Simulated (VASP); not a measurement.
# Hf2S (P6_3/mmc) in VASP: single point with LDA

Aim: the single point of Hf2S with LDA.

All numbers are computed with VASP 6.6.1; they aren't measurements. Logs are shortened: lines on timing, memory, paths and dates and some standing lists are left out, and cuts for length are marked.

## 1. The cell of the first run

It takes space group P6_3/mmc (No. 194, hexagonal). The conventional cell has a = 3.313 Å, b = 3.313 Å, c = 11.606 Å, α = 90.00°, β = 90.00°, γ = 120.00°. Hf (site symmetry 3m) has 3 S at 2.58 Å and 10 Hf at 3.03 to 3.45 Å within 3.5 Å. S (site symmetry -6m2) has 6 Hf at 2.58 Å and 6 S at 3.31 Å within 3.4 Å.

## 2. Single point, LDA

INCAR reads:

```
PREC = Accurate ; ENCUT = 520
EDIFF = 1E-7 ; ISMEAR = -1
SIGMA = 0.15 ; LREAL = False
LASPH = True ; NELM = 100
ALGO = Fast ; ISIF = 2
LWAVE = False ; LCHARG = False
GGA = CA ; NBANDS = 35
```

KPOINTS reads:

```
Automatic mesh
0
Gamma
  12 12 4
```

POSCAR reads:

```
Hf2S
1.0
    3.3128240110      0.0000000000      0.0000000000
   -1.6564120055      2.8689897518      0.0000000000
    0.0000000000      0.0000000000     11.6063226704
Hf S
4 2
Direct
    0.6666666667      0.3333333333      0.8988303870
    0.3333333333      0.6666666667      0.3988303870
    0.6666666667      0.3333333333      0.6011696130
    0.3333333333      0.6666666667      0.1011696130
    0.0000000000      0.0000000000      0.7500000000
    0.0000000000      0.0000000000      0.2500000000
```

Potentials or basis: VASP PAW LDA potentials, release 64 (Hf_pv, S).

Command:

```bash
cat potpaw_LDA.64/Hf_pv/POTCAR potpaw_LDA.64/S/POTCAR > POTCAR
mpirun -np 1 vasp_std > vasp.out
```

OUTCAR:

```text
PREC = Accurate
   ENCUT = 520
   EDIFF = 1E-7
   ISMEAR = -1
   LREAL = False
   LASPH = True
   NELM = 100
   ISIF = 2
   GGA = CA

 ion  position               nearest neighbor table
   1  0.667  0.333  0.899-   5 2.58   5 2.58   5 2.58   4 3.03   4 3.03   4 3.03   3 3.45
   2  0.333  0.667  0.399-   6 2.58   6 2.58   6 2.58   3 3.03   3 3.03   3 3.03   4 3.45
   3  0.667  0.333  0.601-   5 2.58   5 2.58   5 2.58   2 3.03   2 3.03   2 3.03   1 3.45
   4  0.333  0.667  0.101-   6 2.58   6 2.58   6 2.58   1 3.03   1 3.03   1 3.03   2 3.45
   5  0.000  0.000  0.750-   1 2.58   3 2.58   1 2.58   3 2.58   1 2.58   3 2.58
   6  0.000  0.000  0.250-   2 2.58   4 2.58   2 2.58   4 2.58   2 2.58   4 2.58

  LATTYP: Found a hexagonal cell.
 ALAT       =     3.3128240110
 C/A-ratio  =     3.5034528342

  Lattice vectors:

 A1 = (   3.3128240110,   0.0000000000,   0.0000000000)
 A2 = (  -1.6564120055,   2.8689897518,   0.0000000000)
 A3 = (   0.0000000000,   0.0000000000,  11.6063226704)

Analysis of symmetry for initial positions (statically):
=====================================================================
 Subroutine PRICEL returns:
 Original cell was already a primitive cell.

 Routine SETGRP: Setting up the symmetry group for a
 hexagonal supercell.

 Subroutine GETGRP returns: Found 24 space group operations
 (whereof 12 operations were pure point group operations)
 out of a pool of 24 trial point group operations.

The static configuration has the point symmetry D_3d.
 The point group associated with its full space group is D_6h.

Analysis of symmetry for dynamics (positions and initial velocities):
=====================================================================
 Subroutine PRICEL returns:
 Original cell was already a primitive cell.

 Routine SETGRP: Setting up the symmetry group for a
 hexagonal supercell.

 Subroutine GETGRP returns: Found 24 space group operations
 (whereof 12 operations were pure point group operations)
 out of a pool of 24 trial point group operations.

The dynamic configuration has the point symmetry D_3d.
 The point group associated with its full space group is D_6h.

 Subroutine INISYM returns: Found 24 space group operations
 (whereof 12 operations are pure point group operations),
 and found     1 'primitive' translations

----------------------------------------------------------------------------------------

                                     Primitive cell

  volume of cell :     110.3118

  direct lattice vectors                    reciprocal lattice vectors
     3.312824011  0.000000000  0.000000000     0.301857266  0.174277374  0.000000000
    -1.656412006  2.868989752  0.000000000     0.000000000  0.348554748  0.000000000
     0.000000000  0.000000000 11.606322670     0.000000000  0.000000000  0.086159934

  length of vectors
     3.312824011  3.312824011 11.606322670     0.348554748  0.348554748  0.086159934

  position of ions in fractional coordinates (direct lattice)
     0.666666667  0.333333333  0.898830387
     0.333333333  0.666666667  0.398830387
     0.666666667  0.333333333  0.601169613
     0.333333333  0.666666667  0.101169613
     0.000000000  0.000000000  0.750000000
     0.000000000  0.000000000  0.250000000

  ion indices of the primitive-cell ions
   primitive index   ion index
                 1           1
                 2           2
                 3           3
                 4           4
                 5           5
                 6           6

----------------------------------------------------------------------------------------

 KPOINTS: Automatic mesh

Automatic generation of k-mesh.
 Grid dimensions read from file:
 generate k-points for:   12   12    4

 Generating k-lattice:

  Cartesian coordinates                     Fractional coordinates (reciprocal lattice)
     0.025154772  0.014523115  0.000000000     0.083333333  0.000000000  0.000000000
     0.000000000  0.029046229  0.000000000     0.000000000  0.083333333  0.000000000
     0.000000000  0.000000000  0.021539984     0.000000000  0.000000000  0.250000000

  Length of vectors
     0.029046229  0.029046229  0.021539984

  Shift w.r.t. Gamma in fractional coordinates (k-lattice)
     0.000000000  0.000000000  0.000000000

 Subroutine IBZKPT returns following result:
 ===========================================

 Found     57 irreducible k-points:

 Following reciprocal coordinates:
            Coordinates               Weight
  0.000000  0.000000  0.000000      1.000000
  0.083333  0.000000  0.000000      6.000000
  0.166667  0.000000  0.000000      6.000000
  0.250000  0.000000  0.000000      6.000000
  0.333333 -0.000000  0.000000      6.000000
  0.416667  0.000000  0.000000      6.000000
[... 16 lines left out ...]
  0.250000  0.000000  0.250000     12.000000
  0.333333 -0.000000  0.250000     12.000000
 [... further k-points ...]
   k-points           NKPTS =     57   k-points in BZ     NKDIM =     57   number of bands    NBANDS=     35
   number of dos      NEDOS =    301   number of ions     NIONS =      6
   total plane-waves  NPLWV =  70560
   dimension x,y,z NGX =    28 NGY =   28 NGZ =   90
   dimension x,y,z NGXF=    56 NGYF=   56 NGZF=  180
   ions per type =               4   2
   NGX,Y,Z   is equivalent  to a cutoff of  14.05, 14.05, 12.89 a.u.
   NGXF,Y,Z  is equivalent  to a cutoff of  28.10, 28.10, 25.78 a.u.
 SYSTEM =  unknown system
   PREC   = accura    normal or accurate (medium, high low for compatibility)
   ISTART =      0    job   : 0-new  1-cont  2-samecut
   ICHARG =      2    charge: 1-file 2-atom 10-const
   ISPIN  =      1    spin polarized calculation?
   LNONCOLLINEAR =      F non collinear calculations
   LSORBIT =      F    spin-orbit coupling
   LASPH  =      T    aspherical Exc in radial PAW
   ENCUT  =  520.0 eV  38.22 Ry    6.18 a.u.   6.16  6.16 21.58*2*pi/ulx,y,z
   NELM   =    100;   NELMIN=  2; NELMDL= -5     # of ELM steps
   EDIFF  = 0.1E-06   stopping-criterion for ELM
   LREAL  =      F    real-space projection
   EDIFFG = 0.1E-05   stopping-criterion for IOM
   NSW    =      0    number of steps for IOM
   IBRION =     -1    ionic relax: 0-MD 1-quasi-New 2-CG
   NFREE  =      0    steps in history (QN), initial steepest desc. (CG)
   ISIF   =      2    stress and relaxation
   ISYM   =      2    0-nonsym 1-usesym 2-fastsym
   POTIM  = 0.5000    time-step for ionic-motion
   TEBEG  =    0.0;   TEEND  =   0.0 temperature during run
   PSTRESS=    0.0 pullay stress
   NELECT =      52.0000    total number of electrons
   NUPDOWN=      -1.0000    fix difference up-down
   EMIN   =  10.00;   EMAX   =-10.00  energy-range for DOS
   EFERMI =   0.00;   METHOD = LEGACY
   ISMEAR =    -1;   SIGMA  =   0.15  broadening in eV -4-tet -1-fermi 0-gaus
   EFERMI_NEDOS =   21; number of points for ismear=-14 and -15
   IALGO  =     68    algorithm
   IMIX   =      4    mixing-type and parameters
     AMIX     =   0.40;   BMIX     =  1.00
     AMIX_MAG =   1.60;   BMIX_MAG =  1.00
  volume/ion in A,a.u.               =      18.39       124.07
  Fermi-wavevector in a.u.,A,eV,Ry     =   1.274095  2.407691 22.086597  1.623319
  Thomas-Fermi vector in A             =   2.406882
   LORBIT       =      0    0 simple, 1 ext, 2 COOP (PROOUT), +10 PAW based schemes
   GGA     = CA    functional components
   LHFCALC =     F    Hartree Fock is set to
   AEXX    =    0.0000 exact exchange contribution
   IVDW    =     0    specifies the selected vdW correction
   LEPSILON=     F    determine dielectric tensor
   LRPA    =     F    only Hartree local field effects (RPA)
 non-spin polarized calculation
 RMM-DIIS sequential band-by-band and
  energy-cutoff  :      520.00
  volume of cell :      110.31
 maximum number of plane-waves:      3012
 NGX is ok and might be reduce to    28

 number of electron      52.0000002 magnetization

 Free energy of the ion-electron system (eV)
  ---------------------------------------------------
  ext. energy  EPLUGINS =         0.00000000
  ---------------------------------------------------
  free energy    TOTEN  =       -59.08242479 eV

  energy without entropy =      -58.87809103  energy(sigma->0) =      -58.98025791

 E-fermi :   6.5874     XC(G=0): -11.7988

 val. band max:        6.5847529449   @ k =   0.1667   0.0000   0.0000
 cond. band min:       6.5932150933   @ k =   0.3333  -0.0000   0.2500
 fundamental gap:      0.0084621484
 Fermi energy:         6.5873796667

 k-point     1 :       0.0000    0.0000    0.0000
  band No.  band energies     occupation
      1     -24.3913      2.00000
      2     -24.2443      2.00000
      3     -23.8843      2.00000
      4     -23.7564      2.00000
      5     -23.7564      2.00000
      6     -23.7449      2.00000
[... 27 lines left out ...]
     34       9.2706      0.00000
     35       9.7673      0.00000

 k-point     2 :       0.0833    0.0000    0.0000
  band No.  band energies     occupation
      1     -24.3791      2.00000
      2     -24.2352      2.00000
      3     -23.9115      2.00000
      4     -23.8054      2.00000
      5     -23.7661      2.00000
      6     -23.7604      2.00000
[... 27 lines left out ...]
     34       9.3024      0.00000
     35       9.3927      0.00000

 k-point     3 :       0.1667    0.0000    0.0000
  band No.  band energies     occupation
      1     -24.3461      2.00000
      2     -24.2116      2.00000
      3     -23.9851      2.00000
      4     -23.9049      2.00000
      5     -23.7918      2.00000
      6     -23.7840      2.00000
[... 27 lines left out ...]
     34       9.3218      0.00000
     35       9.3781      0.00000

 k-point     4 :       0.2500    0.0000    0.0000
  band No.  band energies     occupation
      1     -24.3041      2.00000
      2     -24.1865      2.00000
      3     -24.0843      2.00000
      4     -24.0198      2.00000
      5     -23.8711      2.00000
      6     -23.8258      2.00000
[... 27 lines left out ...]
     34       9.6720      0.00000
     35       9.6911      0.00000

 k-point     5 :       0.3333   -0.0000    0.0000
  band No.  band energies     occupation
      1     -24.2758      2.00000
      2     -24.1837      2.00000
      3     -24.1822      2.00000
      4     -24.1263      2.00000
      5     -23.9425      2.00000
      6     -23.8753      2.00000
[... 638 lines left out ...]
 k-point    22 :       0.1667    0.0000    0.2500
  band No.  band energies     occupation
      1     -24.3310      2.00000
      2     -24.2387      2.00000
      3     -23.9662      2.00000
      4     -23.9128      2.00000
      5     -23.7902      2.00000
      6     -23.7817      2.00000
[... 27 lines left out ...]
     34       9.1634      0.00000
     35       9.4394      0.00000

 k-point    23 :       0.2500    0.0000    0.2500
  band No.  band energies     occupation
      1     -24.2912      2.00000
      2     -24.2114      2.00000
      3     -24.0697      2.00000
      4     -24.0275      2.00000
      5     -23.8631      2.00000
      6     -23.8317      2.00000
[... 27 lines left out ...]
     34       9.5385      0.00000
     35      10.0247      0.00000

 k-point    24 :       0.3333   -0.0000    0.2500
  band No.  band energies     occupation
      1     -24.2655      2.00000
      2     -24.2063      2.00000
      3     -24.1677      2.00000
      4     -24.1346      2.00000
      5     -23.9324      2.00000
      6     -23.8877      2.00000
[... 27 lines left out ...]
     34       9.8416      0.00000
     35      10.2857      0.00000

 [... further k-points ...]

------------------------ aborting loop because EDIFF is reached ----------------------------------------

  FORCE on cell =-STRESS in cart. coord.  units (eV):
  Direction    XX          YY          ZZ          XY          YZ          ZX
  --------------------------------------------------------------------------------------
  -------------------------------------------------------------------------------------
  Total       -0.0049187     -0.0049187      0.0815574      0.0000000     -0.0000000      0.0000000
  in kB       -0.0714399     -0.0714399      1.1845461      0.0000000     -0.0000000      0.0000000
  external PRESSURE =       0.3472221 kB  Pullay stress =       0.0000000 kB

 VOLUME and BASIS-vectors are now :
 -----------------------------------------------------------------------------
  energy-cutoff  :      520.00
  volume of cell :      110.31
      direct lattice vectors                 reciprocal lattice vectors
     3.312824011  0.000000000  0.000000000     0.301857266  0.174277374  0.000000000
    -1.656412006  2.868989752  0.000000000     0.000000000  0.348554748  0.000000000
     0.000000000  0.000000000 11.606322670     0.000000000  0.000000000  0.086159934

 POSITION                                       TOTAL-FORCE (eV/Angst)
 -----------------------------------------------------------------------------------
      1.65641      0.95633     10.43212        -0.000000      0.000000     -0.032516
     -0.00000      1.91266      4.62895         0.000000     -0.000000     -0.032516
      1.65641      0.95633      6.97737        -0.000000      0.000000      0.032516
     -0.00000      1.91266      1.17421         0.000000      0.000000      0.032516
      0.00000      0.00000      8.70474        -0.000000     -0.000000      0.000000
      0.00000      0.00000      2.90158        -0.000000      0.000000      0.000000
 -----------------------------------------------------------------------------------
    total drift:                                0.000000      0.000000      0.000000

  FREE ENERGIE OF THE ION-ELECTRON SYSTEM (eV)
  ---------------------------------------------------
  free  energy   TOTEN  =       -59.0824247857 eV

  energy  without entropy=      -58.8780910308  energy(sigma->0) =      -58.98025791
```

Wall time 7.5 min (1 thread of Oxide Virtual Turin-like, shared host); peak memory 0.28 GiB.

What came out:

* Free energy: -59.0824 eV
* Pressure: 0.0 GPa
* Largest force: 0.033 eV/Å
* Band gap on the k mesh: zero (bands 26 and 27 overlap by 0.99 eV)

Forces in eV/Å, atoms in the order of the input:
```
Hf   0.000  0.000 -0.033
Hf   0.000  0.000 -0.033
Hf   0.000  0.000  0.033
Hf   0.000  0.000  0.033
S    0.000  0.000  0.000
S    0.000  0.000  0.000
```

Caveat: spin-orbit coupling is left out, which moves the levels of the heavy elements.
